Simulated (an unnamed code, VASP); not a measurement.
## TeRu4Rh in VASP and in the unnamed code

```
Te Ru Rh
1.0
     0.00000    3.64303    3.64303
     3.64303    0.00000    3.64303
     3.64303    3.64303    0.00000
Te Ru Rh
1 4 1
Cartesian
  1.8215 1.8215 1.8215
  4.5617 2.7244 2.7244
  4.5617 4.5617 4.5617
  2.7244 4.5617 2.7244
  2.7244 2.7244 4.5617
  0.0000 0.0000 0.0000
```

Alike in both runs: functional PBE; k mesh 10 × 10 × 10; occupations gaussian, width 0.1 eV; no spin polarisation.

The unnamed code relaxed the structure, and its values are those at the end. VASP's run is a single point on that final structure, the one shown.

|  | VASP | unnamed code |
| --- | --- | --- |
| version | VASP 6.6.1 | unnamed code |
| potentials or method | VASP PAW PBE potentials, release 64 (Te, Ru_pv, Rh_pv) | scalar-relativistic, plane waves, PAW |
| plane-wave cutoff (eV) | 520 | 420 |
| valence electrons in the cell | 77 | 97 |

```csv
,VASP,unnamed code,unnamed code less VASP
gap on the k mesh at the Fermi level (eV),none,none,-
pressure (GPa),0.0,0.0,+0.03
```

A gap of «none» marks a metal or a gap that the smearing closes. VASP's potentials hold 77 valence electrons a cell and the unnamed code's 97, so a difference there can come from the potentials and not from the codes.

Spin-orbit coupling is off throughout.

Run times:

|  | VASP | unnamed code |
| --- | --- | --- |
| wall time | not given | 123 s |
| run on | 1 core | 1 thread |
| processor | virtual AMD Turin | Arm Neoverse V2 |
| launch command | `mpirun -np 1 vasp_std > vasp.out` | `dft run input.yaml --threads 1 --pin off --max-ram 2560MiB --backend cpu --events-out ev --progress --plain --runs-dir out` |

Each run was timed once on a shared host, so it is rough. The unnamed code's time covers its whole relaxation, of 5 steps. The unnamed code was a development build. These times show the scale of the cost.
